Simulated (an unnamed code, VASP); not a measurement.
Two plane-wave programs on SrTiO3

```
CELL_PARAMETERS angstrom
3.90000 0.00000 0.00000
0.00000 3.90000 0.00000
0.00000 0.00000 3.90000
ATOMIC_POSITIONS crystal
Sr 0.00000 0.00000 0.00000
Ti 0.50000 0.50000 0.50000
O 0.50000 0.50000 0.00000
O 0.00000 0.50000 0.50000
O 0.50000 0.00000 0.50000
```

Alike in both runs: task single point; functional PBE; k mesh 6 × 6 × 6; occupations gaussian, width 0.1 eV; no spin polarisation.

```csv
,VASP,unnamed code
version,VASP 6.6.1,unnamed code
potentials or method,"VASP PAW PBE potentials, release 64 (Sr_sv, Ti_sv, O)","scalar-relativistic, plane waves, PAW"
plane-wave cutoff (eV),600,420
valence electrons in the cell,40,40
```

```csv
,VASP,unnamed code,unnamed code less VASP
gap on the k mesh at the Fermi level (eV),1.86,1.90,+0.035
least direct gap on the mesh (eV),2.22,2.23,+0.018
pressure (GPa),5.5,5.1,-0.43
```

With one functional, cell and mesh, what is left measures potentials, basis and numerics.

Run times:

- unnamed code: 1.1 s of wall time on 2 threads of an AMD EPYC 7R13 (Zen 3), started by `dft run input.yaml --threads 2 --pin off --max-ram 32768MiB --backend cpu --events-out ev --progress --plain --runs-dir out`.

Each time is that of a single run on a shared host, so it is rough. A run may also have computed things that aren't shown. The unnamed code was a development build. These times show the scale of the cost.
